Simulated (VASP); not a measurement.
# RaS (P-6m2) in VASP: further runs

The runs below take RaS through single point, with PBE.

Program: VASP 6.6.1. These are calculated values, not measurements. Logs are shortened: lines on timing, memory, paths and dates and some standing lists are left out, and cuts for length are marked.

## 1. The cell of the first run

It takes space group P-6m2 (No. 187, hexagonal). The conventional cell has a = 4.458 Å, b = 4.458 Å, c = 4.072 Å, α = 90.00°, β = 90.00°, γ = 120.00°. Ra (site symmetry -6m2) has 6 S at 3.28 Å and 8 Ra at 4.07 to 4.46 Å within 4.5 Å. Within 4.5 Å of S (site symmetry -6m2) lie 6 Ra at 3.28 Å and 8 S at 4.07 to 4.46 Å.

## 2. Single point, PBE (35.04 Å³/atom)

INCAR

```
ALGO = Normal
EDIFF = 1E-6
ENCUT = 500
GGA = PE
GGA_COMPAT = F
ISIF = 2
ISMEAR = 0
LASPH = T
LCHARG = F
LREAL = F
LWAVE = F
NBANDS = 15
NELM = 120
PREC = Accurate
SIGMA = 0.05
```

KPOINTS

```
k-points
0
Gamma
  6 6 6
```

POSCAR

```
RaS
1.0
    4.4578525083     -0.0000000001      0.0000000000
   -2.2289262540      3.8606135185      0.0000000000
    0.0000000000      0.0000000000      4.0715652734
Ra S
1 1
Direct
    0.0000000000      0.0000000000      0.0000000000
    0.6666666667      0.3333333333      0.5000000000
```

Potentials or basis: VASP PAW PBE potentials, release 64 (Ra_sv, S).

Run with:

```
cat potpaw_PBE.64/Ra_sv/POTCAR potpaw_PBE.64/S/POTCAR > POTCAR
mpirun -np 1 vasp_std > vasp.out
```

OUTCAR:

```text
EDIFF = 1E-6
   ENCUT = 500
   GGA = PE
   ISIF = 2
   ISMEAR = 0
   LASPH = T
   LREAL = F
   NELM = 120
   PREC = Accurate

 ion  position               nearest neighbor table
   1  0.000  0.000  0.000-
   2  0.667  0.333  0.500-

  LATTYP: Found a hexagonal cell.
 ALAT       =     4.4578525083
 C/A-ratio  =     0.9133467888

  Lattice vectors:

 A1 = (   4.4578525083,  -0.0000000001,   0.0000000000)
 A2 = (  -2.2289262540,   3.8606135185,   0.0000000000)
 A3 = (   0.0000000000,   0.0000000000,   4.0715652734)

Analysis of symmetry for initial positions (statically):
=====================================================================
 Subroutine PRICEL returns:
 Original cell was already a primitive cell.

 Routine SETGRP: Setting up the symmetry group for a
 hexagonal supercell.

 Subroutine GETGRP returns: Found 12 space group operations
 (whereof 12 operations were pure point group operations)
 out of a pool of 24 trial point group operations.

The static configuration has the point symmetry D_3h.

Analysis of symmetry for dynamics (positions and initial velocities):
=====================================================================
 Subroutine PRICEL returns:
 Original cell was already a primitive cell.

 Routine SETGRP: Setting up the symmetry group for a
 hexagonal supercell.

 Subroutine GETGRP returns: Found 12 space group operations
 (whereof 12 operations were pure point group operations)
 out of a pool of 24 trial point group operations.

The dynamic configuration has the point symmetry D_3h.

 Subroutine INISYM returns: Found 12 space group operations
 (whereof 12 operations are pure point group operations),
 and found     1 'primitive' translations

----------------------------------------------------------------------------------------

                                     Primitive cell

  volume of cell :      70.0718

  direct lattice vectors                    reciprocal lattice vectors
     4.457852508 -0.000000000  0.000000000     0.224323258  0.129513094  0.000000000
    -2.228926254  3.860613519  0.000000000     0.000000000  0.259026187  0.000000000
     0.000000000  0.000000000  4.071565273     0.000000000  0.000000000  0.245605789

  length of vectors
     4.457852508  4.457852508  4.071565273     0.259026187  0.259026187  0.245605789

  position of ions in fractional coordinates (direct lattice)
     0.000000000  0.000000000  0.000000000
     0.666666667  0.333333333  0.500000000

  ion indices of the primitive-cell ions
   primitive index   ion index
                 1           1
                 2           2

----------------------------------------------------------------------------------------

 KPOINTS: k-points

Automatic generation of k-mesh.
 Grid dimensions read from file:
 generate k-points for:    6    6    6

 Generating k-lattice:

  Cartesian coordinates                     Fractional coordinates (reciprocal lattice)
     0.037387210  0.021585516  0.000000000     0.166666667  0.000000000  0.000000000
     0.000000000  0.043171031  0.000000000     0.000000000  0.166666667  0.000000000
     0.000000000  0.000000000  0.040934298     0.000000000  0.000000000  0.166666667

  Length of vectors
     0.043171031  0.043171031  0.040934298

  Shift w.r.t. Gamma in fractional coordinates (k-lattice)
     0.000000000  0.000000000  0.000000000

 Subroutine IBZKPT returns following result:
 ===========================================

 Found     28 irreducible k-points:

 Following reciprocal coordinates:
            Coordinates               Weight
  0.000000  0.000000  0.000000      1.000000
  0.166667 -0.000000  0.000000      6.000000
  0.333333 -0.000000  0.000000      6.000000
  0.500000  0.000000  0.000000      3.000000
  0.166667  0.166667  0.000000      6.000000
  0.333333  0.166667  0.000000     12.000000
[... 16 lines left out ...]
  0.166667 -0.000000  0.500000      6.000000
  0.333333 -0.000000  0.500000      6.000000
 [... further k-points ...]
   k-points           NKPTS =     28   k-points in BZ     NKDIM =     28   number of bands    NBANDS=     15
   number of dos      NEDOS =    301   number of ions     NIONS =      2
   total plane-waves  NPLWV =  38880
   dimension x,y,z NGX =    36 NGY =   36 NGZ =   30
   dimension x,y,z NGXF=    72 NGYF=   72 NGZF=   60
   ions per type =               1   1
   NGX,Y,Z   is equivalent  to a cutoff of  13.43, 13.43, 12.25 a.u.
   NGXF,Y,Z  is equivalent  to a cutoff of  26.85, 26.85, 24.50 a.u.
 SYSTEM =  unknown system
   PREC   = accura    normal or accurate (medium, high low for compatibility)
   ISTART =      0    job   : 0-new  1-cont  2-samecut
   ICHARG =      2    charge: 1-file 2-atom 10-const
   ISPIN  =      1    spin polarized calculation?
   LNONCOLLINEAR =      F non collinear calculations
   LSORBIT =      F    spin-orbit coupling
   LASPH  =      T    aspherical Exc in radial PAW
   ENCUT  =  500.0 eV  36.75 Ry    6.06 a.u.   8.13  8.13  7.42*2*pi/ulx,y,z
   NELM   =    120;   NELMIN=  2; NELMDL= -5     # of ELM steps
   EDIFF  = 0.1E-05   stopping-criterion for ELM
   LREAL  =      F    real-space projection
   EDIFFG = 0.1E-04   stopping-criterion for IOM
   NSW    =      0    number of steps for IOM
   IBRION =     -1    ionic relax: 0-MD 1-quasi-New 2-CG
   NFREE  =      0    steps in history (QN), initial steepest desc. (CG)
   ISIF   =      2    stress and relaxation
   ISYM   =      2    0-nonsym 1-usesym 2-fastsym
   POTIM  = 0.5000    time-step for ionic-motion
   TEBEG  =    0.0;   TEEND  =   0.0 temperature during run
   PSTRESS=    0.0 pullay stress
   NELECT =      16.0000    total number of electrons
   NUPDOWN=      -1.0000    fix difference up-down
   EMIN   =  10.00;   EMAX   =-10.00  energy-range for DOS
[... 5 lines left out ...]
     AMIX     =   0.40;   BMIX     =  1.00
     AMIX_MAG =   1.60;   BMIX_MAG =  1.00
  volume/ion in A,a.u.               =      35.04       236.43
  Fermi-wavevector in a.u.,A,eV,Ry     =   1.000615  1.890888 13.622567  1.001230
  Thomas-Fermi vector in A             =   2.132983
   LORBIT       =      0    0 simple, 1 ext, 2 COOP (PROOUT), +10 PAW based schemes
   GGA     = PE    functional components
   LHFCALC =     F    Hartree Fock is set to
   AEXX    =    0.0000 exact exchange contribution
   IVDW    =     0    specifies the selected vdW correction
   LEPSILON=     F    determine dielectric tensor
   LRPA    =     F    only Hartree local field effects (RPA)
 non-spin polarized calculation
 Gauss-broadening in eV      SIGMA  =   0.05
  energy-cutoff  :      500.00
  volume of cell :       70.07
 maximum number of plane-waves:      1803
 NGX is ok and might be reduce to    36
   NGX = 17   NGY = 17   NGZ = 15

 number of electron      15.9999997 magnetization

 Free energy of the ion-electron system (eV)
  ---------------------------------------------------
  ext. energy  EPLUGINS =         0.00000000
  ---------------------------------------------------
  free energy    TOTEN  =        -9.11355768 eV

  energy without entropy =       -9.11355768  energy(sigma->0) =       -9.11355768

 E-fermi :   3.1184     XC(G=0):  -8.6998

 val. band max:        2.7970091443   @ k =   0.0000   0.0000   0.0000
 cond. band min:       4.8276658146   @ k =   0.0000   0.0000   0.0000
 fundamental gap:      2.0306566703
 Fermi energy:         3.1183867130

 k-point     1 :       0.0000    0.0000    0.0000
  band No.  band energies     occupation
      1     -25.7402      2.00000
      2      -7.8609      2.00000
      3      -7.3458      2.00000
      4      -7.3458      2.00000
      5      -7.1893      2.00000
      6       2.0560      2.00000
      7       2.0560      2.00000
      8       2.7970      2.00000
      9       4.8277      0.00000
     10       5.4187      0.00000
     11       8.5748      0.00000
     12       8.5748      0.00000
     13      10.1111      0.00000
     14      10.1111      0.00000
     15      10.2032      0.00000

 k-point     2 :       0.1667   -0.0000    0.0000
  band No.  band energies     occupation
      1     -25.7326      2.00000
      2      -8.3138      2.00000
      3      -7.3918      2.00000
      4      -7.1581      2.00000
      5      -6.9278      2.00000
      6       1.5867      2.00000
      7       2.1623      2.00000
      8       2.6160      2.00000
      9       5.2992      0.00000
     10       6.2404      0.00000
     11       7.6286      0.00000
     12       8.7114      0.00000
     13       9.8257      0.00000
     14      10.0929      0.00000
     15      11.0461      0.00000

 k-point     3 :       0.3333   -0.0000    0.0000
  band No.  band energies     occupation
      1     -25.7173      2.00000
      2      -8.7936      2.00000
      3      -7.4809      2.00000
      4      -7.0944      2.00000
      5      -6.5202      2.00000
      6       1.0380      2.00000
      7       2.2812      2.00000
      8       2.3538      2.00000
      9       5.4905      0.00000
     10       7.4637      0.00000
     11       7.9559      0.00000
     12       9.3565      0.00000
     13       9.4339      0.00000
     14       9.6503      0.00000
     15      11.2898      0.00000

 k-point     4 :       0.5000    0.0000    0.0000
  band No.  band energies     occupation
      1     -25.7096      2.00000
      2      -8.9755      2.00000
      3      -7.5242      2.00000
      4      -7.0617      2.00000
      5      -6.3758      2.00000
      6       0.8563      2.00000
      7       2.1247      2.00000
      8       2.4381      2.00000
      9       5.2238      0.00000
     10       8.3003      0.00000
     11       8.9678      0.00000
     12       9.2815      0.00000
     13       9.4021      0.00000
     14      10.3302      0.00000
     15      10.4122      0.00000
[... 307 lines left out ...]
 k-point    22 :       0.0000    0.0000    0.5000
  band No.  band energies     occupation
      1     -25.6950      2.00000
      2      -9.1773      2.00000
      3      -7.2191      2.00000
      4      -7.2191      2.00000
      5      -6.0230      2.00000
      6       0.3440      2.00000
      7       2.0928      2.00000
      8       2.0928      2.00000
      9       7.1151      0.00000
     10       7.1151      0.00000
     11       7.3409      0.00000
     12       7.8639      0.00000
     13       7.8639      0.00000
     14       9.0451      0.00000
     15      11.0085      0.00000

 k-point    23 :       0.1667   -0.0000    0.5000
  band No.  band energies     occupation
      1     -25.6880      2.00000
      2      -9.0293      2.00000
      3      -7.4059      2.00000
      4      -7.2562      2.00000
      5      -6.2654      2.00000
      6       0.6748      2.00000
      7       1.9556      2.00000
      8       2.0481      2.00000
      9       6.1640      0.00000
     10       7.3394      0.00000
     11       7.5776      0.00000
     12       8.3624      0.00000
     13       8.9074      0.00000
     14      10.2552      0.00000
     15      11.4428      0.00000

 k-point    24 :       0.3333   -0.0000    0.5000
  band No.  band energies     occupation
      1     -25.6740      2.00000
      2      -8.6336      2.00000
      3      -7.7425      2.00000
      4      -7.3287      2.00000
      5      -6.8392      2.00000
      6       1.1964      2.00000
      7       1.7148      2.00000
      8       1.8834      2.00000
      9       6.1561      0.00000
     10       7.4564      0.00000
     11       8.8715      0.00000
     12       9.5710      0.00000
     13      10.5155      0.00000
     14      11.1122      0.00000
     15      12.3874      0.00000

 [... further k-points ...]

------------------------ aborting loop because EDIFF is reached ----------------------------------------

  FORCE on cell =-STRESS in cart. coord.  units (eV):
  Direction    XX          YY          ZZ          XY          YZ          ZX
  --------------------------------------------------------------------------------------
  -------------------------------------------------------------------------------------
  Total        0.3263166      0.3263166      0.2984306      0.0000000      0.0000000     -0.0000000
  in kB        7.4611589      7.4611589      6.8235521      0.0000000      0.0000000     -0.0000000
  external PRESSURE =       7.2486233 kB  Pullay stress =       0.0000000 kB

 VOLUME and BASIS-vectors are now :
 -----------------------------------------------------------------------------
  energy-cutoff  :      500.00
  volume of cell :       70.07
      direct lattice vectors                 reciprocal lattice vectors
     4.457852508 -0.000000000  0.000000000     0.224323258  0.129513094  0.000000000
    -2.228926254  3.860613519  0.000000000     0.000000000  0.259026187  0.000000000
     0.000000000  0.000000000  4.071565273     0.000000000  0.000000000  0.245605789

 POSITION                                       TOTAL-FORCE (eV/Angst)
 -----------------------------------------------------------------------------------
      0.00000      0.00000      0.00000         0.000000      0.000000      0.000000
      2.22893      1.28687      2.03578        -0.000000     -0.000000      0.000000
 -----------------------------------------------------------------------------------
    total drift:                               -0.000000      0.000000     -0.000000

  FREE ENERGIE OF THE ION-ELECTRON SYSTEM (eV)
  ---------------------------------------------------
  free  energy   TOTEN  =        -9.1135576762 eV

  energy  without entropy=       -9.1135576762  energy(sigma->0) =       -9.11355768
```

Wall time 24 s (1 thread of AMD EPYC 9R45 (Zen 5), shared host); peak memory 0.18 GiB.

Results:

```
Free energy            : -9.1136 eV
Pressure               : 0.7 GPa
Band gap on the k mesh : 2.03 eV
```

Caveat: spin-orbit coupling is left out, which moves the levels of the heavy elements. A k mesh can miss the band edges.

(Continued in part 2 of 2.)
